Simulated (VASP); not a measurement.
A run of VASP 6.6.1 is set up as follows.

File INCAR:

```
  PREC = Accurate
  ENCUT = 500
  EDIFF = 1E-6
  ISMEAR = 0
  SIGMA = 0.01
  LREAL = F
  LASPH = T
  NELM = 120
  ALGO = Normal
  ISIF = 2
  LWAVE = F
  LCHARG = F
  GGA = CA
  NBANDS = 16
  GGA_COMPAT = F
```

File KPOINTS:

```
Automatic mesh
0
Gamma
  6 6 6
```

File POSCAR:

```
CdS
1.0
    0.0000000000      2.8783897817      2.8783897817
    2.8783897817      0.0000000000      2.8783897817
    2.8783897817      2.8783897817      0.0000000000
Cd S
1 1
Direct
    0.0000000000      0.0000000000      0.0000000000
    0.2500000000      0.2500000000      0.2500000000
```

Potentials or basis: VASP PAW LDA potentials, release 64 (Cd, S).

Command:

```console
$ cat potpaw_LDA.64/Cd/POTCAR potpaw_LDA.64/S/POTCAR > POTCAR
$ mpirun -np 1 vasp_std > vasp.out
```

(1) Predict the band gap on the k mesh.

(2) What does it give for the pressure?

Answers

(1) 0.98 eV.

(2) 0.6 GPa.

Cost: the LDA single point behind this (2 atoms in its input) took 16 s on one MPI rank of Intel Xeon 8481C. The host was shared with other jobs.
